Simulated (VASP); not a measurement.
Input of a VASP 6.6.1 run:

INCAR

```
PREC = Accurate
ENCUT = 600
EDIFF = 1E-6
ISMEAR = 0
SIGMA = 0.2
LREAL = F
LASPH = T
NELM = 120
ALGO = Normal
ISIF = 2
LWAVE = F
LCHARG = T
GGA = PE
LELF = T
LVHAR = T
NBANDS = 32
GGA_COMPAT = F
```

Contents of KPOINTS:

```
Automatic mesh
0
Gamma
  6 6 2
```

POSCAR

```
MgZr2N4
1.0
    3.3046782854      0.0000000033      0.0000000000
   -1.6523391455      2.8619353449      0.0000000000
    0.0000000000      0.0000000000     11.0332893320
Mg Zr N
1 2 4
Direct
    0.0000000000      0.0000000000      0.0080514587
    0.3333333333      0.6666666667      0.2425810193
    0.0000000000      0.0000000000      0.7538773673
    0.6666666667      0.3333333333      0.1038015790
    0.6666666667      0.3333333333      0.8921167510
    0.6666666667      0.3333333333      0.6809082988
    0.6666666667      0.3333333333      0.3177625160
```

Potentials or basis: VASP PAW PBE potentials, release 64 (Mg, Zr_sv, N).

Launch:

```console
$ cat potpaw_PBE.64/Mg/POTCAR potpaw_PBE.64/Zr_sv/POTCAR potpaw_PBE.64/N/POTCAR > POTCAR
$ mpirun -np 1 vasp_std > vasp.out
```

Predict the pressure.

0.0 GPa.

What does it give for the largest force?

0.063 eV/Å.

Forces in eV/Å, atoms in the order of the input:
```
Mg   0.000  0.000 -0.054
Zr   0.000  0.000 -0.003
Zr   0.000  0.000  0.041
N    0.000  0.000 -0.026
N    0.000  0.000  0.020
N    0.000  0.000 -0.040
N    0.000  0.000  0.063
```

Cost: the PBE single point behind this (7 atoms in its input) took 64 s (wall time) on one MPI rank of Intel Xeon 8481C. The host was shared with other jobs.
